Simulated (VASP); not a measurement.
# Zr3W in VASP: single point with PBE

Aim: the single point of Zr3W with PBE.

All numbers are computed with VASP 6.6.1; they aren't measurements. Logs are shortened: lines on timing, memory, paths and dates and some standing lists are left out, and cuts for length are marked.

### 1 The cell of the first run

The typed cell holds 4 atoms: a = 4.660 Å, b = 4.660 Å, c = 5.331 Å, α = 90.00°, β = 90.00°, γ = 120.00°.

The cell was generated, and may not be a known phase.

### 2 Single point, PBE

The input, INCAR:

```
SYSTEM = Zr3W
ALGO = Normal
EDIFF = 1E-6
ENCUT = 500
GGA = PE
GGA_COMPAT = .FALSE.
ISIF = 2
ISMEAR = 0
LASPH = .TRUE.
LCHARG = .TRUE.
LELF = .TRUE.
LREAL = .FALSE.
LVHAR = .TRUE.
LWAVE = .FALSE.
NBANDS = 33
NELM = 120
PREC = Accurate
SIGMA = 0.2
```

The input, KPOINTS:

```
k-points
0
G
  6 6 3
  0 0 0
```

The input, POSCAR:

```
Zr3W
1.0
    4.6597912058     -0.0000000035      0.0000000000
   -2.3298955999      4.0354975623      0.0000000000
    0.0000000000      0.0000000000      5.3309065549
Zr W
3 1
Direct
    0.3333333333      0.6666666667      0.2823680531
    0.6666666667      0.3333333333      0.9606088673
    0.0000000000      0.0000000000      0.6215327370
    0.0000000000      0.0000000000      0.1215277825
```

Potentials or basis: VASP PAW PBE potentials, release 64 (Zr_sv, W_sv).

Command:

```console
$ cat potpaw_PBE.64/Zr_sv/POTCAR potpaw_PBE.64/W_sv/POTCAR > POTCAR
$ mpirun -np 1 vasp_std > vasp.out
```

OUTCAR:

```text
SYSTEM = Zr3W
   EDIFF = 1E-6
   ENCUT = 500
   GGA = PE
   ISIF = 2
   ISMEAR = 0
   LASPH = .TRUE.
   LREAL = .FALSE.
   NELM = 120
   PREC = Accurate

 ion  position               nearest neighbor table
   1  0.333  0.667  0.282-   4 2.82   4 2.82   4 2.82   2 3.19   2 3.19   2 3.19   3 3.24   3 3.24
                             3 3.24
   2  0.667  0.333  0.961-   4 2.82   4 2.82   4 2.82   1 3.19   1 3.19   1 3.19   3 3.24   3 3.24
                             3 3.24
   3  0.000  0.000  0.622-   4 2.67   4 2.67   2 3.24   2 3.24   2 3.24   1 3.24   1 3.24   1 3.24

   4  0.000  0.000  0.122-   3 2.67   3 2.67   1 2.82   1 2.82   1 2.82   2 2.82   2 2.82   2 2.82

  LATTYP: Found a hexagonal cell.
 ALAT       =     4.6597912058
 C/A-ratio  =     1.1440226224

  Lattice vectors:

 A1 = (   4.6597912058,  -0.0000000035,   0.0000000000)
 A2 = (  -2.3298955999,   4.0354975623,   0.0000000000)
 A3 = (   0.0000000000,   0.0000000000,   5.3309065549)

Analysis of symmetry for initial positions (statically):
=====================================================================
 Subroutine PRICEL returns:
 Original cell was already a primitive cell.

 Routine SETGRP: Setting up the symmetry group for a
 hexagonal supercell.

 Subroutine GETGRP returns: Found  6 space group operations
 (whereof  6 operations were pure point group operations)
 out of a pool of 24 trial point group operations.

The static configuration has the point symmetry C_3v.

Analysis of symmetry for dynamics (positions and initial velocities):
=====================================================================
 Subroutine PRICEL returns:
 Original cell was already a primitive cell.

 Routine SETGRP: Setting up the symmetry group for a
 hexagonal supercell.

 Subroutine GETGRP returns: Found  6 space group operations
 (whereof  6 operations were pure point group operations)
 out of a pool of 24 trial point group operations.

The dynamic configuration has the point symmetry C_3v.

 Subroutine INISYM returns: Found  6 space group operations
 (whereof  6 operations are pure point group operations),
 and found     1 'primitive' translations

----------------------------------------------------------------------------------------

                                     Primitive cell

  volume of cell :     100.2454

  direct lattice vectors                    reciprocal lattice vectors
     4.659791206 -0.000000003  0.000000000     0.214601890  0.123900459  0.000000000
    -2.329895600  4.035497562  0.000000000     0.000000000  0.247800918  0.000000000
     0.000000000  0.000000000  5.330906555     0.000000000  0.000000000  0.187585355

  length of vectors
     4.659791206  4.659791206  5.330906555     0.247800918  0.247800918  0.187585355

  position of ions in fractional coordinates (direct lattice)
     0.333333333  0.666666667  0.282368053
     0.666666667  0.333333333  0.960608867
     0.000000000  0.000000000  0.621532737
     0.000000000  0.000000000  0.121527783

  ion indices of the primitive-cell ions
   primitive index   ion index
                 1           1
                 2           2
                 3           3
                 4           4

----------------------------------------------------------------------------------------

 KPOINTS: k-points

Automatic generation of k-mesh.
 Grid dimensions read from file:
 generate k-points for:    6    6    3

 Generating k-lattice:

  Cartesian coordinates                     Fractional coordinates (reciprocal lattice)
     0.035766982  0.020650076  0.000000000     0.166666667  0.000000000  0.000000000
     0.000000000  0.041300153  0.000000000     0.000000000  0.166666667  0.000000000
     0.000000000  0.000000000  0.062528452     0.000000000  0.000000000  0.333333333

  Length of vectors
     0.041300153  0.041300153  0.062528452

  Shift w.r.t. Gamma in fractional coordinates (k-lattice)
     0.000000000  0.000000000  0.000000000

 Subroutine IBZKPT returns following result:
 ===========================================

 Found     17 irreducible k-points:

 Following reciprocal coordinates:
            Coordinates               Weight
  0.000000  0.000000  0.000000      1.000000
  0.166667 -0.000000  0.000000      6.000000
  0.333333 -0.000000  0.000000      6.000000
  0.500000  0.000000  0.000000      3.000000
  0.166667  0.166667  0.000000      6.000000
  0.333333  0.166667  0.000000     12.000000
[... 9 lines left out ...]
 -0.166667  0.500000  0.333333     12.000000
  0.333333  0.333333  0.333333      4.000000
   k-points           NKPTS =     17   k-points in BZ     NKDIM =     17   number of bands    NBANDS=     33
   number of dos      NEDOS =    301   number of ions     NIONS =      4
   total plane-waves  NPLWV =  51840
   dimension x,y,z NGX =    36 NGY =   36 NGZ =   40
   dimension x,y,z NGXF=    72 NGYF=   72 NGZF=   80
   ions per type =               3   1
   NGX,Y,Z   is equivalent  to a cutoff of  12.84, 12.84, 12.47 a.u.
   NGXF,Y,Z  is equivalent  to a cutoff of  25.69, 25.69, 24.95 a.u.
 SYSTEM =  Zr3W
   PREC   = accura    normal or accurate (medium, high low for compatibility)
   ISTART =      0    job   : 0-new  1-cont  2-samecut
   ICHARG =      2    charge: 1-file 2-atom 10-const
   ISPIN  =      1    spin polarized calculation?
   LNONCOLLINEAR =      F non collinear calculations
   LSORBIT =      F    spin-orbit coupling
   LASPH  =      T    aspherical Exc in radial PAW
   ENCUT  =  500.0 eV  36.75 Ry    6.06 a.u.   8.50  8.50  9.72*2*pi/ulx,y,z
   NELM   =    120;   NELMIN=  2; NELMDL= -5     # of ELM steps
   EDIFF  = 0.1E-05   stopping-criterion for ELM
   LREAL  =      F    real-space projection
   EDIFFG = 0.1E-04   stopping-criterion for IOM
   NSW    =      0    number of steps for IOM
   IBRION =     -1    ionic relax: 0-MD 1-quasi-New 2-CG
   NFREE  =      0    steps in history (QN), initial steepest desc. (CG)
   ISIF   =      2    stress and relaxation
   ISYM   =      2    0-nonsym 1-usesym 2-fastsym
   POTIM  = 0.5000    time-step for ionic-motion
   TEBEG  =    0.0;   TEEND  =   0.0 temperature during run
   PSTRESS=    0.0 pullay stress
   NELECT =      50.0000    total number of electrons
   NUPDOWN=      -1.0000    fix difference up-down
   EMIN   =  10.00;   EMAX   =-10.00  energy-range for DOS
   EFERMI =   0.00;   METHOD = LEGACY
   ISMEAR =     0;   SIGMA  =   0.20  broadening in eV -4-tet -1-fermi 0-gaus
   EFERMI_NEDOS =   21; number of points for ismear=-14 and -15
   IALGO  =     38    algorithm
   IMIX   =      4    mixing-type and parameters
     AMIX     =   0.40;   BMIX     =  1.00
     AMIX_MAG =   1.60;   BMIX_MAG =  1.00
  volume/ion in A,a.u.               =      25.06       169.12
  Fermi-wavevector in a.u.,A,eV,Ry     =   1.298305  2.453440 22.933913  1.685595
  Thomas-Fermi vector in A             =   2.429642
   LORBIT       =      0    0 simple, 1 ext, 2 COOP (PROOUT), +10 PAW based schemes
   GGA     = PE    functional components
   LHFCALC =     F    Hartree Fock is set to
   AEXX    =    0.0000 exact exchange contribution
   IVDW    =     0    specifies the selected vdW correction
   LEPSILON=     F    determine dielectric tensor
   LRPA    =     F    only Hartree local field effects (RPA)
 non-spin polarized calculation
 Gauss-broadening in eV      SIGMA  =   0.20
  energy-cutoff  :      500.00
  volume of cell :      100.25
 maximum number of plane-waves:      2570
 NGX is ok and might be reduce to    36
   NGX = 17   NGY = 17   NGZ = 19

 number of electron      50.0000002 magnetization

 Free energy of the ion-electron system (eV)
  ---------------------------------------------------
  ext. energy  EPLUGINS =         0.00000000
  ---------------------------------------------------
  free energy    TOTEN  =       -35.80391601 eV

  energy without entropy =      -35.68263614  energy(sigma->0) =      -35.74327607

 E-fermi :   7.2608     XC(G=0): -10.6260

 val. band max:        7.2403959275   @ k =   0.3333   0.1667   0.3333
 cond. band min:       7.2708418636   @ k =   0.0000   0.0000   0.0000
 fundamental gap:      0.0304459360
 Fermi energy:         7.2607661233

 k-point     1 :       0.0000    0.0000    0.0000
  band No.  band energies     occupation
      1     -65.5146      2.00000
      2     -41.4045      2.00000
      3     -41.3176      2.00000
      4     -41.2937      2.00000
      5     -29.9376      2.00000
      6     -29.8226      2.00000
[... 25 lines left out ...]
     32      10.5969      0.00000
     33      11.1069      0.00000

 k-point     2 :       0.1667   -0.0000    0.0000
  band No.  band energies     occupation
      1     -65.5146      2.00000
      2     -41.3974      2.00000
      3     -41.3210      2.00000
      4     -41.2980      2.00000
      5     -29.9387      2.00000
      6     -29.8236      2.00000
[... 25 lines left out ...]
     32      10.5825      0.00000
     33      11.0830      0.00000

 k-point     3 :       0.3333   -0.0000    0.0000
  band No.  band energies     occupation
      1     -65.5146      2.00000
      2     -41.3784      2.00000
      3     -41.3312      2.00000
      4     -41.3079      2.00000
      5     -29.9410      2.00000
      6     -29.8256      2.00000
[... 25 lines left out ...]
     32      10.1718      0.00000
     33      10.5464      0.00000

 k-point     4 :       0.5000    0.0000    0.0000
  band No.  band energies     occupation
      1     -65.5146      2.00000
      2     -41.3596      2.00000
      3     -41.3454      2.00000
      4     -41.3129      2.00000
      5     -29.9421      2.00000
      6     -29.8266      2.00000
[... 421 lines left out ...]
     32       9.5331      0.00000
     33      10.1191      0.00000

 k-point    16 :      -0.1667    0.5000    0.3333
  band No.  band energies     occupation
      1     -65.5146      2.00000
      2     -41.3630      2.00000
      3     -41.3447      2.00000
      4     -41.3137      2.00000
      5     -29.9093      2.00000
      6     -29.8237      2.00000
[... 25 lines left out ...]
     32       9.6683      0.00000
     33       9.8233      0.00000

 k-point    17 :       0.3333    0.3333    0.3333
  band No.  band energies     occupation
      1     -65.5146      2.00000
      2     -41.3580      2.00000
      3     -41.3319      2.00000
      4     -41.3318      2.00000
      5     -29.9098      2.00000
      6     -29.8182      2.00000
[... 25 lines left out ...]
     32       9.7872      0.00000
     33       9.7881      0.00000

------------------------ aborting loop because EDIFF is reached ----------------------------------------

  FORCE on cell =-STRESS in cart. coord.  units (eV):
  Direction    XX          YY          ZZ          XY          YZ          ZX
  --------------------------------------------------------------------------------------
  -------------------------------------------------------------------------------------
  Total        0.1420855      0.1420855     -0.0676838     -0.0000000     -0.0000000      0.0000000
  in kB        2.2708883      2.2708883     -1.0817594     -0.0000000     -0.0000000      0.0000000
  external PRESSURE =       1.1533390 kB  Pullay stress =       0.0000000 kB

 VOLUME and BASIS-vectors are now :
 -----------------------------------------------------------------------------
  energy-cutoff  :      500.00
  volume of cell :      100.25
      direct lattice vectors                 reciprocal lattice vectors
     4.659791206 -0.000000003  0.000000000     0.214601890  0.123900459  0.000000000
    -2.329895600  4.035497562  0.000000000     0.000000000  0.247800918  0.000000000
     0.000000000  0.000000000  5.330906555     0.000000000  0.000000000  0.187585355

 POSITION                                       TOTAL-FORCE (eV/Angst)
 -----------------------------------------------------------------------------------
      0.00000      2.69033      1.50528         0.000000     -0.000000      0.028085
      2.32990      1.34517      5.12092        -0.000000     -0.000000     -0.026905
      0.00000      0.00000      3.31333         0.000000     -0.000000     -0.000406
      0.00000      0.00000      0.64785         0.000000      0.000000     -0.000774
 -----------------------------------------------------------------------------------
    total drift:                               -0.000000     -0.000000     -0.000149

  FREE ENERGIE OF THE ION-ELECTRON SYSTEM (eV)
  ---------------------------------------------------
  free  energy   TOTEN  =       -35.8039160057 eV

  energy  without entropy=      -35.6826361442  energy(sigma->0) =      -35.74327607
```

It took 76 s on 1 thread of Intel Xeon (Emerald Rapids), shared host; peak memory 0.24 GiB.

Results:

* Free energy: -35.8039 eV
* Pressure: 0.1 GPa
* Largest force: 0.028 eV/Å
* Band gap on the k mesh: zero (bands 25 and 26 overlap by 0.51 eV)

Forces on the atoms (eV/Å):
```
Zr   0.000  0.000  0.028
Zr   0.000  0.000 -0.027
Zr   0.000  0.000  0.000
W    0.000  0.000 -0.001
```

Stress tensor (GPa, compression positive):
```
 0.23  0.00  0.00
 0.00  0.23  0.00
 0.00  0.00 -0.11
```

Caveat: the k points lie up to 0.39 Å⁻¹ apart, too coarse for converged energies and pressures of a metal; spin-orbit coupling is left out, which moves the levels of the heavy elements.

The gap in the log of VASP goes by the Fermi energy; the results here count the filled bands.